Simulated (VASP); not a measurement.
# GaP (F-43m) in VASP: single point with PBEsol

Aim: the single point of GaP with PBEsol.

All numbers are computed with VASP 6.6.1; they aren't measurements. Logs are shortened: lines on timing, memory, paths and dates and some standing lists are left out, and cuts for length are marked.

### 1 The cell of the first run

It takes space group F-43m (No. 216, cubic). The conventional cell has a = 5.447 Å, b = 5.447 Å, c = 5.447 Å, α = 90.00°, β = 90.00°, γ = 90.00°. Ga (site symmetry -43m) has 4 P at 2.36 Å within 3.1 Å. Within 3.1 Å of P (site symmetry -43m) lie 4 Ga at 2.36 Å.

### 2 Single point, PBEsol

The input, INCAR:

```
  ALGO = Normal
  EDIFF = 1E-7
  ENCUT = 520
  GGA = PS
  ISIF = 2
  ISMEAR = -1
  LASPH = T
  LCHARG = F
  LREAL = Auto
  LWAVE = F
  NBANDS = 326
  NELM = 60
  PREC = Accurate
  SIGMA = 0.05
```

The input, KPOINTS:

```
Automatic mesh
0
Gamma
  1 1 1
  0.5 0.5 0.5
```

The input, POSCAR:

```
GaP
1.0
   10.8930316389      0.0000000000      0.0000000000
    0.0000000000     10.8930316389      0.0000000000
    0.0000000000      0.0000000000     10.8930316389
Ga P
32 32
Direct
    0.0000000000      1.0000000000      1.0000000000
    0.0000000000      1.0000000000      0.5000000000
    1.0000000000      0.5000000000      1.0000000000
    1.0000000000      0.5000000000      0.5000000000
    0.5000000000      1.0000000000      1.0000000000
    0.5000000000      1.0000000000      0.5000000000
    0.5000000000      0.5000000000      1.0000000000
    0.5000000000      0.5000000000      0.5000000000
    0.2500000000      0.2500000000      1.0000000000
    0.2500000000      0.2500000000      0.5000000000
    0.2500000000      0.7500000000      0.0000000000
    0.2500000000      0.7500000000      0.5000000000
    0.7500000000      0.2500000000      0.0000000000
    0.7500000000      0.2500000000      0.5000000000
    0.7500000000      0.7500000000      0.0000000000
    0.7500000000      0.7500000000      0.5000000000
    0.2500000000      1.0000000000      0.2500000000
    0.2500000000      1.0000000000      0.7500000000
    0.2500000000      0.5000000000      0.2500000000
    0.2500000000      0.5000000000      0.7500000000
    0.7500000000      0.0000000000      0.2500000000
    0.7500000000      0.0000000000      0.7500000000
    0.7500000000      0.5000000000      0.2500000000
    0.7500000000      0.5000000000      0.7500000000
    0.0000000000      0.2500000000      0.2500000000
    1.0000000000      0.2500000000      0.7500000000
    0.0000000000      0.7500000000      0.2500000000
    1.0000000000      0.7500000000      0.7500000000
    0.5000000000      0.2500000000      0.2500000000
    0.5000000000      0.2500000000      0.7500000000
    0.5000000000      0.7500000000      0.2500000000
    0.5000000000      0.7500000000      0.7500000000
    0.1250000000      0.1250000000      0.1250000000
    0.1250000000      0.1250000000      0.6250000000
    0.1250000000      0.6250000000      0.1250000000
    0.1250000000      0.6250000000      0.6250000000
    0.6250000000      0.1250000000      0.1250000000
    0.6250000000      0.1250000000      0.6250000000
    0.6250000000      0.6250000000      0.1250000000
    0.6250000000      0.6250000000      0.6250000000
    0.3750000000      0.3750000000      0.1250000000
    0.3750000000      0.3750000000      0.6250000000
    0.3750000000      0.8750000000      0.1250000000
    0.3750000000      0.8750000000      0.6250000000
    0.8750000000      0.3750000000      0.1250000000
    0.8750000000      0.3750000000      0.6250000000
    0.8750000000      0.8750000000      0.1250000000
    0.8750000000      0.8750000000      0.6250000000
    0.3750000000      0.1250000000      0.3750000000
    0.3750000000      0.1250000000      0.8750000000
    0.3750000000      0.6250000000      0.3750000000
    0.3750000000      0.6250000000      0.8750000000
    0.8750000000      0.1250000000      0.3750000000
    0.8750000000      0.1250000000      0.8750000000
    0.8750000000      0.6250000000      0.3750000000
    0.8750000000      0.6250000000      0.8750000000
    0.1250000000      0.3750000000      0.3750000000
    0.1250000000      0.3750000000      0.8750000000
    0.1250000000      0.8750000000      0.3750000000
    0.1250000000      0.8750000000      0.8750000000
    0.6250000000      0.3750000000      0.3750000000
    0.6250000000      0.3750000000      0.8750000000
    0.6250000000      0.8750000000      0.3750000000
    0.6250000000      0.8750000000      0.8750000000
```

Potentials or basis: VASP PAW PBE potentials, release 64 (Ga_d, P).

Command:

```console
$ cat potpaw_PBE.64/Ga_d/POTCAR potpaw_PBE.64/P/POTCAR > POTCAR
$ mpirun -np 1 vasp_std > vasp.out
```

OUTCAR:

```text
EDIFF = 1E-7
   ENCUT = 520
   GGA = PS
   ISIF = 2
   ISMEAR = -1
   LASPH = T
   LREAL = Auto
   NELM = 60
   PREC = Accurate

 ion  position               nearest neighbor table
   1  0.000  0.000  0.000-  33 2.36  47 2.36  54 2.36  60 2.36
   2  0.000  0.000  0.500-  34 2.36  48 2.36  53 2.36  59 2.36
   3  0.000  0.500  0.000-  35 2.36  45 2.36  56 2.36  58 2.36
   4  0.000  0.500  0.500-  36 2.36  46 2.36  55 2.36  57 2.36
   5  0.500  0.000  0.000-  37 2.36  43 2.36  50 2.36  64 2.36
   6  0.500  0.000  0.500-  38 2.36  44 2.36  49 2.36  63 2.36
[... 56 lines left out ...]
  63  0.625  0.875  0.375-   6 2.36  16 2.36  21 2.36  31 2.36
  64  0.625  0.875  0.875-   5 2.36  15 2.36  22 2.36  32 2.36

  LATTYP: Found a simple cubic cell.
 ALAT       =    10.8930316389

  Lattice vectors:

 A1 = (  10.8930316389,   0.0000000000,   0.0000000000)
 A2 = (   0.0000000000,  10.8930316389,   0.0000000000)
 A3 = (   0.0000000000,   0.0000000000,  10.8930316389)

Analysis of symmetry for initial positions (statically):
=====================================================================
 Subroutine PRICEL returns following result:

  LATTYP: Found a face centered cubic cell.
 ALAT       =     5.4465158195

  Lattice vectors:

 A1 = (   2.7232579097,  -2.7232579097,   0.0000000000)
 A2 = (   2.7232579097,   0.0000000000,   2.7232579097)
 A3 = (   0.0000000000,  -2.7232579097,   2.7232579097)

  32 primitive cells build up your supercell.

 Routine SETGRP: Setting up the symmetry group for a
 simple cubic supercell.

 Subroutine GETGRP returns: Found 24 space group operations
 (whereof 24 operations were pure point group operations)
 out of a pool of 48 trial point group operations.

The static configuration has the point symmetry T_d .

Analysis of symmetry for dynamics (positions and initial velocities):
=====================================================================
 Subroutine PRICEL returns following result:

  LATTYP: Found a face centered cubic cell.
 ALAT       =     5.4465158195

  Lattice vectors:

 A1 = (   2.7232579097,  -2.7232579097,   0.0000000000)
 A2 = (   2.7232579097,   0.0000000000,   2.7232579097)
 A3 = (   0.0000000000,  -2.7232579097,   2.7232579097)

  32 primitive cells build up your supercell.

 Routine SETGRP: Setting up the symmetry group for a
 simple cubic supercell.

 Subroutine GETGRP returns: Found 24 space group operations
 (whereof 24 operations were pure point group operations)
 out of a pool of 48 trial point group operations.

The dynamic configuration has the point symmetry T_d .

 Subroutine INISYM returns: Found 24 space group operations
 (whereof 24 operations are pure point group operations),
 and found    32 'primitive' translations

----------------------------------------------------------------------------------------

                                     Primitive cell

  volume of cell :      40.3921

  direct lattice vectors                    reciprocal lattice vectors
     2.723257910 -2.723257910  0.000000000     0.183603616 -0.183603616 -0.183603616
     2.723257910  0.000000000  2.723257910     0.183603616  0.183603616  0.183603616
     0.000000000 -2.723257910  2.723257910    -0.183603616 -0.183603616  0.183603616

  length of vectors
     3.851268270  3.851268270  3.851268270     0.318010792  0.318010792  0.318010792

  position of ions in fractional coordinates (direct lattice)
     0.000000000  0.000000000  0.000000000
     0.750000000  0.750000000  0.750000000

  ion indices of the primitive-cell ions
   primitive index   ion index
                 1           1
                 2          33

----------------------------------------------------------------------------------------

 KPOINTS: Automatic mesh

Automatic generation of k-mesh.
 Grid dimensions read from file:
 generate k-points for:    1    1    1

 Generating k-lattice:

  Cartesian coordinates                     Fractional coordinates (reciprocal lattice)
     0.091801808  0.000000000  0.000000000     1.000000000  0.000000000  0.000000000
     0.000000000  0.091801808  0.000000000     0.000000000  1.000000000  0.000000000
     0.000000000  0.000000000  0.091801808     0.000000000  0.000000000  1.000000000

  Length of vectors
     0.091801808  0.091801808  0.091801808

  Shift w.r.t. Gamma in fractional coordinates (k-lattice)
     0.500000000  0.500000000  0.500000000

 Subroutine IBZKPT returns following result:
 ===========================================

 Found      1 irreducible k-points:

 Following reciprocal coordinates:
            Coordinates               Weight
  0.500000  0.500000  0.500000      1.000000
   k-points           NKPTS =      1   k-points in BZ     NKDIM =      1   number of bands    NBANDS=    326
   number of dos      NEDOS =    301   number of ions     NIONS =     64
   total plane-waves  NPLWV = 592704
   dimension x,y,z NGX =    84 NGY =   84 NGZ =   84
   dimension x,y,z NGXF=   168 NGYF=  168 NGZF=  168
   ions per type =              32  32
   NGX,Y,Z   is equivalent  to a cutoff of  12.82, 12.82, 12.82 a.u.
   NGXF,Y,Z  is equivalent  to a cutoff of  25.64, 25.64, 25.64 a.u.
 SYSTEM =  unknown system
   PREC   = accura    normal or accurate (medium, high low for compatibility)
   ISTART =      0    job   : 0-new  1-cont  2-samecut
   ICHARG =      2    charge: 1-file 2-atom 10-const
   ISPIN  =      1    spin polarized calculation?
   LNONCOLLINEAR =      F non collinear calculations
   LSORBIT =      F    spin-orbit coupling
   LASPH  =      T    aspherical Exc in radial PAW
   ENCUT  =  520.0 eV  38.22 Ry    6.18 a.u.  20.25 20.25 20.25*2*pi/ulx,y,z
   NELM   =     60;   NELMIN=  2; NELMDL= -5     # of ELM steps
   EDIFF  = 0.1E-06   stopping-criterion for ELM
   LREAL  =      T    real-space projection
   EDIFFG = 0.1E-05   stopping-criterion for IOM
   NSW    =      0    number of steps for IOM
   IBRION =     -1    ionic relax: 0-MD 1-quasi-New 2-CG
   NFREE  =      0    steps in history (QN), initial steepest desc. (CG)
   ISIF   =      2    stress and relaxation
   ISYM   =      2    0-nonsym 1-usesym 2-fastsym
   POTIM  = 0.5000    time-step for ionic-motion
   TEBEG  =    0.0;   TEEND  =   0.0 temperature during run
   PSTRESS=    0.0 pullay stress
   NELECT =     576.0000    total number of electrons
   NUPDOWN=      -1.0000    fix difference up-down
   EMIN   =  10.00;   EMAX   =-10.00  energy-range for DOS
   EFERMI =   0.00;   METHOD = LEGACY
   ISMEAR =    -1;   SIGMA  =   0.05  broadening in eV -4-tet -1-fermi 0-gaus
   EFERMI_NEDOS =   21; number of points for ismear=-14 and -15
   IALGO  =     38    algorithm
   IMIX   =      4    mixing-type and parameters
     AMIX     =   0.40;   BMIX     =  1.00
     AMIX_MAG =   1.60;   BMIX_MAG =  1.00
  volume/ion in A,a.u.               =      20.20       136.29
  Fermi-wavevector in a.u.,A,eV,Ry     =   1.250452  2.363011 21.274468  1.563629
  Thomas-Fermi vector in A             =   2.384445
   LORBIT       =      0    0 simple, 1 ext, 2 COOP (PROOUT), +10 PAW based schemes
   GGA     = PS    functional components
   LHFCALC =     F    Hartree Fock is set to
   AEXX    =    0.0000 exact exchange contribution
   IVDW    =     0    specifies the selected vdW correction
   LEPSILON=     F    determine dielectric tensor
   LRPA    =     F    only Hartree local field effects (RPA)
 non-spin polarized calculation
  energy-cutoff  :      520.00
  volume of cell :     1292.55
 maximum number of plane-waves:     34776
 NGX is ok and might be reduce to    80

 number of electron     575.9999659 magnetization

 Free energy of the ion-electron system (eV)
  ---------------------------------------------------
  ext. energy  EPLUGINS =         0.00000000
  ---------------------------------------------------
  free energy    TOTEN  =      -313.24683671 eV

  energy without entropy =     -313.24683671  energy(sigma->0) =     -313.24683671

 E-fermi :   5.2996     XC(G=0): -10.0131

 val. band max:        3.9574175184   @ k =   0.5000   0.5000   0.5000
 cond. band min:       6.6985518205   @ k =   0.5000   0.5000   0.5000
 fundamental gap:      2.7411343021
 Fermi energy:         5.2995875718

 k-point     1 :       0.5000    0.5000    0.5000
  band No.  band energies     occupation
      1     -10.0450      2.00000
      2     -10.0450      2.00000
      3     -10.0450      2.00000
      4     -10.0450      2.00000
      5     -10.0450      2.00000
      6     -10.0450      2.00000
[... 292 lines left out ...]
    299       6.9653      0.00000
    300       6.9653      0.00000
 [bands above 300 left out]

------------------------ aborting loop because EDIFF is reached ----------------------------------------

  FORCE on cell =-STRESS in cart. coord.  units (eV):
  Direction    XX          YY          ZZ          XY          YZ          ZX
  --------------------------------------------------------------------------------------
  -------------------------------------------------------------------------------------
  Total       -0.6017886     -0.6017886     -0.6017886      0.0000000      0.0000000     -0.0000000
  in kB       -0.7459474     -0.7459474     -0.7459474      0.0000000      0.0000000     -0.0000000
  external PRESSURE =      -0.7459474 kB  Pullay stress =       0.0000000 kB

 VOLUME and BASIS-vectors are now :
 -----------------------------------------------------------------------------
  energy-cutoff  :      520.00
  volume of cell :     1292.55
      direct lattice vectors                 reciprocal lattice vectors
    10.893031639  0.000000000  0.000000000     0.091801808  0.000000000  0.000000000
     0.000000000 10.893031639  0.000000000     0.000000000  0.091801808  0.000000000
     0.000000000  0.000000000 10.893031639     0.000000000  0.000000000  0.091801808

 POSITION                                       TOTAL-FORCE (eV/Angst)
 -----------------------------------------------------------------------------------
      0.00000      0.00000      0.00000         0.000000      0.000000     -0.000000
      0.00000      0.00000      5.44652        -0.000000     -0.000000      0.000000
      0.00000      5.44652      0.00000         0.000000      0.000000     -0.000000
      0.00000      5.44652      5.44652        -0.000000      0.000000      0.000000
      5.44652      0.00000      0.00000        -0.000000     -0.000000      0.000000
      5.44652      0.00000      5.44652        -0.000000      0.000000      0.000000
[... 56 lines left out ...]
      6.80814      9.53140      4.08489        -0.000000      0.000000     -0.000000
      6.80814      9.53140      9.53140        -0.000000      0.000000     -0.000000
 -----------------------------------------------------------------------------------
    total drift:                                0.000000     -0.000000      0.000000

  FREE ENERGIE OF THE ION-ELECTRON SYSTEM (eV)
  ---------------------------------------------------
  free  energy   TOTEN  =      -313.2468367102 eV

  energy  without entropy=     -313.2468367100  energy(sigma->0) =     -313.24683671
```

Wall time 14 min (1 thread of Intel Xeon 6975P-C (Granite Rapids), shared host); peak memory 1.2 GiB.

What came out:

| Property | Result |
| --- | --- |
| Free energy | -313.2468 eV |
| Pressure | -0.1 GPa |
| Band gap on the k mesh | 2.74 eV |

Levels at points of the mesh, in eV from the valence-band top:
```csv
k point,band 285,band 286,band 287,band 288,band 289,band 290,band 291,band 292
"(0.50, 0.50, 0.50)",0.00,0.00,0.00,0.00,2.74,2.74,2.74,2.74
```

Caveat: the k points lie up to 0.58 Å⁻¹ apart; the PAW data sets were made with another functional, which shifts forces and pressure a little; a shifted mesh leaves out Γ, where band edges can lie. A k mesh can miss the band edges.
